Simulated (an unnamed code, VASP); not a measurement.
# One calculation of Li2O, two programs

```
Li O
1.0
     0.00000    2.32685    2.32685
     2.32685    0.00000    2.32685
     2.32685    2.32685    0.00000
Li O
2 1
Direct
  0.75000 0.75000 0.75000
  0.25000 0.25000 0.25000
  0.00000 0.00000 0.00000
```

Alike in both runs: task single point; functional PBE; k mesh 6 × 6 × 6; occupations gaussian, width 0.1 eV; no spin polarisation; Hubbard terms O p U = 6.0 eV.

|  | VASP | unnamed code |
| --- | --- | --- |
| version | VASP 6.6.1 | unnamed code |
| potentials or method | VASP PAW PBE potentials, release 64 (Li_sv, O) | scalar-relativistic, plane waves, PAW |
| plane-wave cutoff (eV) | 750 | 420 |
| valence electrons in the cell | 12 | 12 |

```tsv
	VASP	unnamed code	unnamed code less VASP
gap on the k mesh at the Fermi level (eV)	5.12	6.94	+1.820
least direct gap on the mesh (eV)	5.33	7.19	+1.865
pressure (GPa)	-3.3	-6.0	-2.70
```

The programs project onto different local orbitals, so the same U acts differently, and such runs can settle in different states. The unnamed code's warnings: force scf threshold loose, stress scf threshold loose.

Time and hardware:

- unnamed code: 2.6 s of wall time on 1 thread (processor not recorded), started by `dft run input.yaml --threads 1 --pin off --max-ram 1331MiB --backend cpu --events-out ev --progress --plain --runs-dir out`.

Each time is that of a single run on a host shared with other jobs, which can slow it. A run may also have computed things that aren't shown. The unnamed code was a development build. These times show the scale of the cost.
